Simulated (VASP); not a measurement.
Input of a VASP 6.6.1 run:

The input INCAR:

```
  ALGO = Normal
  EDIFF = 1E-6
  ENCUT = 520
  GGA = PE
  ISIF = 2
  ISMEAR = 0
  LASPH = T
  LCHARG = T
  LELF = T
  LREAL = F
  LVHAR = T
  LWAVE = F
  NBANDS = 36
  NELM = 80
  PREC = Accurate
  SIGMA = 0.1
```

File KPOINTS:

```
k-points
0
Gamma
  6 6 4
```

Contents of POSCAR:

```
InPIr
1.0
    4.4917109200      0.0000000000      0.0000000000
   -2.2458554600      3.8899357600      0.0000000000
    0.0000000000      0.0000000000      6.2007313200
In P Ir
2 2 2
Direct
    0.6666666700      0.3333333300      0.7500000000
    0.3333333300      0.6666666700      0.2500000000
    0.6666666700      0.3333333300      0.2500000000
    0.3333333300      0.6666666700      0.7500000000
    0.0000000000      0.0000000000      0.5000000000
    0.0000000000      0.0000000000      0.0000000000
```

Potentials or basis: VASP PAW PBE potentials, release 64 (In_d, P, Ir).

Run with:

```sh
$ cat potpaw_PBE.64/In_d/POTCAR potpaw_PBE.64/P/POTCAR potpaw_PBE.64/Ir/POTCAR > POTCAR
$ mpirun -np 1 vasp_std > vasp.out
```

What does it give for the band gap on the k mesh?

Zero (bands 27 and 28 overlap by 1.41 eV).

Predict the pressure.

-4.7 GPa.

Stress tensor (GPa, compression positive):
```
 -0.39   0.00   0.00
  0.00  -0.39   0.00
  0.00   0.00 -13.32
```

Caveat: the stress differs along the axes, from -13 to -0 GPa; spin-orbit coupling is left out, which moves the levels of the heavy elements.

A run of the PBE single point behind this (6 atoms in its input) took 1.8 min of wall time on one MPI rank of Intel Xeon 8481C. The host was shared, so the time is rough.
